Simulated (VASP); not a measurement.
**Ga3Sb: single point with PBEsol**

The system is Ga3Sb.

```xyz
4
Lattice="-2.1588 2.1588 4.7605 2.1588 -2.1588 4.7605 2.1588 2.1588 -4.7605" Properties=species:S:1:pos:R:3 pbc="T T T"
Ga    0.0000    2.1588    2.3802
Ga    2.1588    0.0000    2.3802
Ga    0.0000    0.0000    4.7605
Sb    0.0000    0.0000    0.0000
```

```json
{
 "Program": "VASP 6.6.1",
 "Task": "single point",
 "Functional": "PBEsol",
 "Potentials or basis": "VASP PAW PBE potentials, release 64 (Ga_d, Sb)",
 "Cutoff": "520 eV",
 "k mesh": "10 × 10 × 10, shifted",
 "Occupations": "gaussian, width 0.1 eV",
 "Spin": "no spin polarisation",
 "Dipole correction": "no",
 "Further INCAR settings": "ALGO = Fast; EDIFF = 1e-07; NBANDS = 30"
}
```

```
Pressure               : -3.4 GPa
Band gap on the k mesh : zero (bands 22 and 23 overlap by 4.24 eV)
```

Stress tensor (GPa, compression positive):
```
-3.61  0.00  0.00
 0.00 -3.61  0.00
 0.00  0.00 -2.84
```

Levels at points of the mesh, in eV from the Fermi level:
```
           k point  band 19  band 20  band 21  band 22  band 23  band 24  band 25  band 26
(0.05, 0.05, 0.05)    -3.20    -2.85    -2.16    -1.12    -0.56     0.89     2.13     2.21
```

Wall time 7.9 min on 1 thread of Intel(R) Xeon(R) Platinum 8259CL CPU @ 2.50GHz (Skylake/Cascade Lake), with other jobs on the host, peak memory 0.4 GiB.

Caveat: the cell stands under tension; the PAW data sets were made with another functional, which shifts forces and pressure a little; spin-orbit coupling is left out, which moves the levels of the heavy elements.
